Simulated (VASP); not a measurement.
# SnS2 in VASP: settings compared

The runs below take SnS2 through single point, with PBEsol, r2SCAN.

Everything below comes from runs of VASP 6.6.1. Logs are shortened: lines on timing, memory, paths and dates and some standing lists are left out, and cuts for length are marked.

### Step 1. The cell of the first run

The cell holds a slab with vacuum, 21 atoms: a = 6.059 Å, b = 6.324 Å, c = 25.954 Å, α = 90.00°, β = 90.00°, γ = 90.00°.

### Step 2. Single point, PBEsol

File INCAR:

```
SYSTEM = SnS2
PREC = Accurate
ENCUT = 400
EDIFF = 1E-6
ISMEAR = 0
SIGMA = 0.5
LREAL = .False.
LASPH = .True.
NELM = 120
ALGO = Normal
ISIF = 2
LWAVE = .False.
LCHARG = .False.
LDIPOL = .True.
IDIPOL = 3
DIPOL = 0.5 0.5 0.500
GGA = PS
NBANDS = 107
GGA_COMPAT = .False.
NELMDL = -8
```

File KPOINTS:

```
regular mesh
0
Gamma
  5 4 1
  0 0 0
```

File POSCAR:

```
SnS2
1.0
    6.0589188786      0.0000000000      0.0000000000
    0.0000000000      6.3242618826      0.0000000000
    0.0000000000      0.0000000000     25.9539429010
Sn S
7 14
Direct
    0.0000000000      0.5000000000      0.2889734338
    0.0000000000      0.0000000000      0.3593156225
    0.0000000000      0.5000000000      0.4296578113
    0.0000000000      0.0000000000      0.5000000000
    0.0000000000      0.5000000000      0.5703421887
    0.0000000000      0.0000000000      0.6406843775
    0.0000000000      0.5000000000      0.7110265662
    0.7567569599      0.8333333333      0.2889734338
    0.2432430401      0.1666666667      0.2889734338
    0.7567569599      0.3333333333      0.3593156225
    0.2432430401      0.6666666667      0.3593156225
    0.7567569599      0.8333333333      0.4296578113
    0.2432430401      0.1666666667      0.4296578113
    0.7567569599      0.3333333333      0.5000000000
    0.2432430401      0.6666666667      0.5000000000
    0.7567569599      0.8333333333      0.5703421887
    0.2432430401      0.1666666667      0.5703421887
    0.7567569599      0.3333333333      0.6406843775
    0.2432430401      0.6666666667      0.6406843775
    0.7567569599      0.8333333333      0.7110265662
    0.2432430401      0.1666666667      0.7110265662
```

Potentials or basis: VASP PAW PBE potentials, release 64 (Sn_d, S).

Launch:

```console
$ cat potpaw_PBE.64/Sn_d/POTCAR potpaw_PBE.64/S/POTCAR > POTCAR
$ mpirun -np 1 vasp_std > vasp.out
```

OUTCAR:

```text
SYSTEM = SnS2
   PREC = Accurate
   ENCUT = 400
   EDIFF = 1E-6
   ISMEAR = 0
   LREAL = .False.
   LASPH = .True.
   NELM = 120
   ISIF = 2
   GGA = PS
   NELMDL = -8

 ion  position               nearest neighbor table
   1  0.000  0.500  0.289-  10 2.57  11 2.57   8 2.57   9 2.57   2 3.65   2 3.65   3 3.65
   2  0.000  0.000  0.359-   8 2.57   9 2.57  10 2.57  11 2.57  12 2.57  13 2.57   1 3.65   1 3.65
                             4 3.65   3 3.65   3 3.65
   3  0.000  0.500  0.430-  14 2.57  15 2.57  12 2.57  13 2.57  10 2.57  11 2.57   5 3.65   4 3.65
                             4 3.65   1 3.65   2 3.65   2 3.65
   4  0.000  0.000  0.500-  12 2.57  13 2.57  16 2.57  17 2.57  14 2.57  15 2.57   3 3.65   5 3.65
                             3 3.65   5 3.65   2 3.65   6 3.65
   5  0.000  0.500  0.570-  14 2.57  15 2.57  16 2.57  17 2.57  18 2.57  19 2.57   3 3.65   4 3.65
                             4 3.65   7 3.65   6 3.65   6 3.65
   6  0.000  0.000  0.641-  20 2.57  21 2.57  18 2.57  19 2.57  16 2.57  17 2.57   7 3.65   7 3.65
                             4 3.65   5 3.65   5 3.65
   7  0.000  0.500  0.711-  18 2.57  19 2.57  20 2.57  21 2.57   6 3.65   6 3.65   5 3.65
   8  0.757  0.833  0.289-   2 2.57   1 2.57
   9  0.243  0.167  0.289-   2 2.57   1 2.57
  10  0.757  0.333  0.359-   1 2.57   2 2.57   3 2.57
  11  0.243  0.667  0.359-   1 2.57   2 2.57   3 2.57
  12  0.757  0.833  0.430-   4 2.57   3 2.57   2 2.57
  13  0.243  0.167  0.430-   4 2.57   3 2.57   2 2.57
  14  0.757  0.333  0.500-   3 2.57   5 2.57   4 2.57
  15  0.243  0.667  0.500-   3 2.57   5 2.57   4 2.57
  16  0.757  0.833  0.570-   4 2.57   5 2.57   6 2.57
  17  0.243  0.167  0.570-   4 2.57   5 2.57   6 2.57
  18  0.757  0.333  0.641-   7 2.57   6 2.57   5 2.57
  19  0.243  0.667  0.641-   7 2.57   6 2.57   5 2.57
  20  0.757  0.833  0.711-   6 2.57   7 2.57
  21  0.243  0.167  0.711-   6 2.57   7 2.57

  LATTYP: Found a simple orthorhombic cell.
 ALAT       =     6.0589188786
 B/A-ratio  =     1.0437937872
 C/A-ratio  =     4.2835930669

  Lattice vectors:

 A1 = (   6.0589188786,   0.0000000000,   0.0000000000)
 A2 = (   0.0000000000,   6.3242618826,   0.0000000000)
 A3 = (   0.0000000000,   0.0000000000,  25.9539429010)

Analysis of symmetry for initial positions (statically):
=====================================================================
 Subroutine PRICEL returns:
 Original cell was already a primitive cell.

 Routine SETGRP: Setting up the symmetry group for a
 simple orthorhombic supercell.

 Subroutine GETGRP returns: Found  4 space group operations
 (whereof  4 operations were pure point group operations)
 out of a pool of  8 trial point group operations.

The static configuration has the point symmetry C_2h.

Analysis of symmetry for dynamics (positions and initial velocities):
=====================================================================
 Subroutine PRICEL returns:
 Original cell was already a primitive cell.

 Routine SETGRP: Setting up the symmetry group for a
 simple orthorhombic supercell.

 Subroutine GETGRP returns: Found  4 space group operations
 (whereof  4 operations were pure point group operations)
 out of a pool of  8 trial point group operations.

The dynamic configuration has the point symmetry C_2h.

 Subroutine INISYM returns: Found  4 space group operations
 (whereof  4 operations are pure point group operations),
 and found     1 'primitive' translations

----------------------------------------------------------------------------------------

                                     Primitive cell

  volume of cell :     994.5081

  direct lattice vectors                    reciprocal lattice vectors
     6.058918879  0.000000000  0.000000000     0.165045946  0.000000000  0.000000000
     0.000000000  6.324261883  0.000000000     0.000000000  0.158121219  0.000000000
     0.000000000  0.000000000 25.953942901     0.000000000  0.000000000  0.038529791

  length of vectors
     6.058918879  6.324261883 25.953942901     0.165045946  0.158121219  0.038529791

  position of ions in fractional coordinates (direct lattice)
     0.000000000  0.500000000  0.288973434
     0.000000000  0.000000000  0.359315622
     0.000000000  0.500000000  0.429657811
     0.000000000  0.000000000  0.500000000
     0.000000000  0.500000000  0.570342189
[... 53 lines left out ...]
     0.000000000  0.039530305  0.000000000     0.000000000  0.250000000  0.000000000
     0.000000000  0.000000000  0.038529791     0.000000000  0.000000000  1.000000000

  Length of vectors
     0.033009189  0.039530305  0.038529791

  Shift w.r.t. Gamma in fractional coordinates (k-lattice)
     0.000000000  0.000000000  0.000000000

 Subroutine IBZKPT returns following result:
 ===========================================

 Found     11 irreducible k-points:

 Following reciprocal coordinates:
            Coordinates               Weight
  0.000000  0.000000  0.000000      1.000000
  0.200000  0.000000  0.000000      2.000000
  0.400000  0.000000  0.000000      2.000000
  0.000000  0.250000  0.000000      2.000000
  0.200000  0.250000  0.000000      2.000000
  0.200000 -0.250000  0.000000      2.000000
  0.400000  0.250000  0.000000      2.000000
  0.400000 -0.250000  0.000000      2.000000
  0.000000  0.500000  0.000000      1.000000
  0.200000  0.500000  0.000000      2.000000
  0.400000  0.500000  0.000000      2.000000
   k-points           NKPTS =     11   k-points in BZ     NKDIM =     11   number of bands    NBANDS=    107
   number of dos      NEDOS =    301   number of ions     NIONS =     21
   total plane-waves  NPLWV = 302400
   dimension x,y,z NGX =    40 NGY =   42 NGZ =  180
   dimension x,y,z NGXF=    80 NGYF=   84 NGZF=  360
   ions per type =               7  14
   NGX,Y,Z   is equivalent  to a cutoff of  10.98, 11.04, 11.53 a.u.
   NGXF,Y,Z  is equivalent  to a cutoff of  21.95, 22.08, 23.06 a.u.
 SYSTEM =  SnS2
   PREC   = accura    normal or accurate (medium, high low for compatibility)
   ISTART =      0    job   : 0-new  1-cont  2-samecut
   ICHARG =      2    charge: 1-file 2-atom 10-const
   ISPIN  =      1    spin polarized calculation?
   LNONCOLLINEAR =      F non collinear calculations
   LSORBIT =      F    spin-orbit coupling
   LASPH  =      T    aspherical Exc in radial PAW
   ENCUT  =  400.0 eV  29.40 Ry    5.42 a.u.   9.88 10.31 42.32*2*pi/ulx,y,z
   NELM   =    120;   NELMIN=  2; NELMDL= -8     # of ELM steps
   EDIFF  = 0.1E-05   stopping-criterion for ELM
   LREAL  =      F    real-space projection
   EDIFFG = 0.1E-04   stopping-criterion for IOM
   NSW    =      0    number of steps for IOM
   IBRION =     -1    ionic relax: 0-MD 1-quasi-New 2-CG
   NFREE  =      0    steps in history (QN), initial steepest desc. (CG)
   ISIF   =      2    stress and relaxation
   ISYM   =      2    0-nonsym 1-usesym 2-fastsym
   POTIM  = 0.5000    time-step for ionic-motion
   TEBEG  =    0.0;   TEEND  =   0.0 temperature during run
   PSTRESS=    0.0 pullay stress
   NELECT =     182.0000    total number of electrons
   NUPDOWN=      -1.0000    fix difference up-down
   EMIN   =  10.00;   EMAX   =-10.00  energy-range for DOS
   EFERMI =   0.00;   METHOD = LEGACY
   ISMEAR =     0;   SIGMA  =   0.50  broadening in eV -4-tet -1-fermi 0-gaus
   EFERMI_NEDOS =   21; number of points for ismear=-14 and -15
   IALGO  =     38    algorithm
   IMIX   =      4    mixing-type and parameters
     AMIX     =   0.40;   BMIX     =  1.00
     AMIX_MAG =   1.60;   BMIX_MAG =  1.00
  volume/ion in A,a.u.               =      47.36       319.58
  Fermi-wavevector in a.u.,A,eV,Ry     =   0.929457  1.756419 11.753935  0.863890
  Thomas-Fermi vector in A             =   2.055741
   LORBIT       =      0    0 simple, 1 ext, 2 COOP (PROOUT), +10 PAW based schemes
   GGA     = PS    functional components
   LHFCALC =     F    Hartree Fock is set to
   AEXX    =    0.0000 exact exchange contribution
   IVDW    =     0    specifies the selected vdW correction
   LEPSILON=     F    determine dielectric tensor
   LRPA    =     F    only Hartree local field effects (RPA)
 non-spin polarized calculation
 Gauss-broadening in eV      SIGMA  =   0.50
  energy-cutoff  :      400.00
  volume of cell :      994.51
 maximum number of plane-waves:     18082
 NGX is ok and might be reduce to    40

 dipolmoment           0.000000      0.000000      0.000000 electrons x Angstroem

 number of electron     182.0000074 magnetization

 dipolmoment           0.000000      0.000000     -0.000000 electrons x Angstroem

 Free energy of the ion-electron system (eV)
  ---------------------------------------------------
  ext. energy  EPLUGINS =         0.00000000
  ---------------------------------------------------
  free energy    TOTEN  =       -96.01889536 eV

  energy without entropy =      -95.31529462  energy(sigma->0) =      -95.66709499

 E-fermi :  -0.3463     XC(G=0):  -5.2911

 val. band max:       -0.3762765345   @ k =   0.0000   0.0000   0.0000
 cond. band min:      -0.2030402416   @ k =   0.4000   0.5000   0.0000
 fundamental gap:      0.1732362929
 Fermi energy:        -0.3462848790

 k-point     1 :       0.0000    0.0000    0.0000
  band No.  band energies     occupation
      1     -21.8044      2.00000
      2     -21.7978      2.00000
      3     -21.7919      2.00000
      4     -21.7689      2.00000
      5     -21.7632      2.00000
      6     -21.7508      2.00000
[... 1155 lines left out ...]
    102       3.4366      0.00000
    103       3.9395      0.00000
 [bands above 103 left out]

------------------------ aborting loop because EDIFF is reached ----------------------------------------

 vacuum level on the upper side and lower side of the slab       (xc-potential included)        -0.096        -0.096

  FORCE on cell =-STRESS in cart. coord.  units (eV):
  Direction    XX          YY          ZZ          XY          YZ          ZX
  --------------------------------------------------------------------------------------
  -------------------------------------------------------------------------------------
  Total       -3.5339949     -7.8222138     -3.1977129      3.5967185      0.0000000      0.0000000
  in kB       -5.6933538    -12.6017813     -5.1515952      5.7944030      0.0000000      0.0000000
  external PRESSURE =      -7.8155767 kB  Pullay stress =       0.0000000 kB

 VOLUME and BASIS-vectors are now :
 -----------------------------------------------------------------------------
  energy-cutoff  :      400.00
  volume of cell :      994.51
      direct lattice vectors                 reciprocal lattice vectors
     6.058918879  0.000000000  0.000000000     0.165045946  0.000000000  0.000000000
     0.000000000  6.324261883  0.000000000     0.000000000  0.158121219  0.000000000
     0.000000000  0.000000000 25.953942901     0.000000000  0.000000000  0.038529791

 POSITION                                       TOTAL-FORCE (eV/Angst)
 -----------------------------------------------------------------------------------
      0.00000      3.16213      7.50000        -0.000000     -0.000000      1.306834
      0.00000      0.00000      9.32566        -0.000000     -0.000000     -0.584262
      0.00000      3.16213     11.15131        -0.000000     -0.000000      0.067010
      0.00000      0.00000     12.97697        -0.000000     -0.000000      0.000000
      0.00000      3.16213     14.80263        -0.000000     -0.000000     -0.067010
      0.00000      0.00000     16.62829        -0.000000     -0.000000      0.584262
[... 13 lines left out ...]
      4.58513      5.27022     18.45394         0.434453     -0.490267      0.177230
      1.47379      1.05404     18.45394        -0.434453      0.490267      0.177230
 -----------------------------------------------------------------------------------
    total drift:                               -0.000000      0.000000     -0.000000

  FREE ENERGIE OF THE ION-ELECTRON SYSTEM (eV)
  ---------------------------------------------------
  free  energy   TOTEN  =       -96.0188953636 eV

  energy  without entropy=      -95.3152946225  energy(sigma->0) =      -95.66709499

 vacuum level on the upper side and lower side of the slab         4.922         4.922
```

It took 41 min on 1 thread of AMD EPYC 9755, shared host; peak memory 0.9 GiB.

What came out:

```yaml
Free_energy: -96.0189 eV
Largest_force: 1.307 eV/Å
Band_gap_on_the_k_mesh: 0.25 eV
```

Forces on the atoms (eV/Å):
```
Sn   0.000  0.000  1.307
Sn   0.000  0.000 -0.584
Sn   0.000  0.000  0.067
Sn   0.000  0.000  0.000
Sn   0.000  0.000 -0.067
Sn   0.000  0.000  0.584
Sn   0.000  0.000 -1.307
S    0.434 -0.490 -0.177
S   -0.434  0.490 -0.177
S   -0.073 -0.058 -0.269
S    0.073  0.058 -0.269
S    0.021  0.007  0.073
S   -0.021 -0.007  0.073
S   -0.048  0.027  0.000
S    0.048 -0.027  0.000
S    0.021  0.007 -0.073
S   -0.021 -0.007 -0.073
S   -0.073 -0.058  0.269
S    0.073  0.058  0.269
S    0.434 -0.490  0.177
S   -0.434  0.490  0.177
```

Levels at points of the mesh, in eV from the valence-band top:
```csv
k point,band 87,band 88,band 89,band 90,band 91,band 92,band 93,band 94,band 95,band 96
"(0.00, 0.00, 0.00)",-0.49,-0.48,-0.45,-0.04,0.00,0.25,0.45,1.70,1.93,1.97
"(0.00, 0.50, 0.00)",-0.50,-0.49,-0.47,-0.18,-0.09,0.85,0.87,1.62,1.64,2.16
```

Caveat: so wide a smearing shifts energies and pressures; semilocal functionals underestimate gaps, and a narrow one can read as zero; the PAW data sets were made with another functional, which shifts forces and pressure a little; spin-orbit coupling is left out, which moves the levels of the heavy elements.

(Continued in part 2 of 2.)

The gap in the log of VASP goes by the Fermi energy; the results here count the filled bands.